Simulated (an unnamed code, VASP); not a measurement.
**WS2: VASP beside the unnamed code**

```
CELL_PARAMETERS angstrom
1.44678 0.83530 7.34138
-1.44678 0.83530 7.34138
0.00000 -1.67059 7.34138
ATOMIC_POSITIONS crystal
W 0.00000 0.00000 0.00000
S 0.75030 0.75030 0.75030
S 0.58100 0.58100 0.58100
```

Alike in both runs: task single point; functional r2SCAN; k mesh 12 × 12 × 12; occupations gaussian, width 0.05 eV; no spin polarisation.

|  | VASP | unnamed code |
| --- | --- | --- |
| version | VASP 6.6.1 | unnamed code |
| potentials or method | VASP PAW PBE potentials, release 64 (W_sv, S) | scalar-relativistic, plane waves, PAW |
| plane-wave cutoff (eV) | 520 | 500 |
| valence electrons in the cell | 26 | 26 |

|  | VASP | unnamed code | unnamed code less VASP |
| --- | --- | --- | --- |
| gap on the k mesh at the Fermi level (eV) | 0.11 | 0.11 | -0.001 |
| least direct gap on the mesh (eV) | 1.04 | 1.04 | -0.001 |
| pressure (GPa) | 3.3 | 3.1 | -0.27 |
| traceless stress, the component that is largest in VASP (GPa) | -40.24 | -40.12 | +0.124 |
| rms of the force components (eV/Å) | 1.538 | 1.547 | +0.0098 |

VASP's potentials were made for PBE, not for r2SCAN. Atom by atom the forces differ by 0.010 eV/Å (rms over components).

Neither program's run includes spin-orbit coupling.

Cost of the runs:

|  | VASP | unnamed code |
| --- | --- | --- |
| wall time | not given | 67 s |
| run on | 1 core | 1 thread |
| processor | Intel Xeon 8259CL | Intel Xeon at 2.5 GHz (Skylake/Cascade Lake) |
| launch command | `mpirun -np 1 vasp_std > vasp.out` | `dft run input.yaml --threads 1 --pin off --max-ram 2560MiB --backend cpu --events-out ev --progress --plain --runs-dir out` |

Each time is that of a single run on a shared host, so it is rough. A time includes anything else that the run computed. The unnamed code was a development build.
